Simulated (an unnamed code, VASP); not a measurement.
## One calculation of Hg4S3O, two programs

Contents of POSCAR:

```
Hg4S3O
1.0
    5.8583374560      0.0000000000      0.0000000000
    0.0000000000      5.8583374560      0.0000000000
    0.0000000000      0.0000000000      5.8583374560
O Hg S
1 4 3
Direct
    0.0000000000      0.0000000000      0.0000000000
    0.7688820100      0.7688820100      0.7688820100
    0.2311179900      0.2311179900      0.7688820100
    0.2311179900      0.7688820100      0.2311179900
    0.7688820100      0.2311179900      0.2311179900
    0.5000000000      0.5000000000      0.0000000000
    0.5000000000      0.0000000000      0.5000000000
    0.0000000000      0.5000000000      0.5000000000
```

File INCAR.step1:

```
SYSTEM = Hg4S3O
PREC = Accurate ; ENCUT = 770
ISMEAR = -1 ; SIGMA = 0.02
LREAL = .False. ; LASPH = .True.
NELM = 120 ; NBANDS = 62
GGA = PE ; ALGO = Normal
EDIFF = 1E-5 ; LWAVE = .True.
LCHARG = .False. ; GGA_COMPAT = .False.
```

File INCAR.step2:

```
SYSTEM = Hg4S3O
PREC = Accurate ; ENCUT = 770
EDIFF = 1E-6 ; ISMEAR = -1
SIGMA = 0.02 ; LREAL = .False.
LASPH = .True. ; NELM = 120
ALGO = Normal ; ISIF = 2
LWAVE = .False. ; LCHARG = .True.
METAGGA = R2SCAN ; LMIXTAU = .True.
LELF = .True. ; LVHAR = .True.
NBANDS = 62 ; ISTART = 1
GGA_COMPAT = .False.
```

File KPOINTS:

```
Automatic mesh
0
Gamma
  4 4 4
  0 0 0
```

Input for the unnamed code:

```yaml
crystal:
  lattice:
    - [5.858337456, 0.0, 0.0]
    - [0.0, 5.858337456, 0.0]
    - [0.0, 0.0, 5.858337456]
  atoms:
    - { symbol: O, position: [0.0, 0.0, 0.0] }
    - { symbol: Hg, position: [0.76888201, 0.76888201, 0.76888201] }
    - { symbol: S, position: [0.5, 0.5, 0.0] }
    - { symbol: Hg, position: [0.23111799, 0.23111799, 0.76888201] }
    - { symbol: S, position: [0.5, 0.0, 0.5] }
    - { symbol: Hg, position: [0.23111799, 0.76888201, 0.23111799] }
    - { symbol: S, position: [0.0, 0.5, 0.5] }
    - { symbol: Hg, position: [0.76888201, 0.23111799, 0.23111799] }
kpoints:
  mp_grid: { grid: [4, 4, 4] }
hamiltonian:
  xc: r2scan
scf:
  occupations: { method: fermi_dirac, width: 0.02 }
  n_extra_bands: 6
output:
  forces: true
  stress: true
  eigenvalues: true
```

Alike in both runs: task single point; functional r2SCAN; k mesh 4 × 4 × 4; occupations fermi-dirac, width 0.02 eV; no spin polarisation.

|  | VASP | unnamed code |
| --- | --- | --- |
| version | VASP 6.6.1 | unnamed code |
| potentials or method | VASP PAW PBE potentials, release 64 (O, Hg_sv_GW, S) | plane waves, PAW |
| plane-wave cutoff (eV) | 770 | 500 |
| valence electrons in the cell | 104 | 104 |

|  | VASP | unnamed code | unnamed code less VASP |
| --- | --- | --- | --- |
| pressure (GPa) | -3.5 | -3.3 | +0.21 |
| rms of the force components (eV/Å) | 0.008 | 0.003 | -0.0050 |

VASP's potentials were made for PBE, not for r2SCAN. With one functional, cell and mesh, what is left measures potentials, basis and numerics.

Neither program's run includes spin-orbit coupling.

How long it took:

- unnamed code: 10 s of wall time on 2 threads of an Arm Neoverse V2, started by `dft run input.yaml --threads 2 --pin off --max-ram 3686MiB --backend cpu --events-out ev --progress --plain --runs-dir out`.

Each time is that of a single run on a shared host, so it is rough. A time includes anything else that the run computed. The unnamed code was a development build. These times show the scale of the cost.
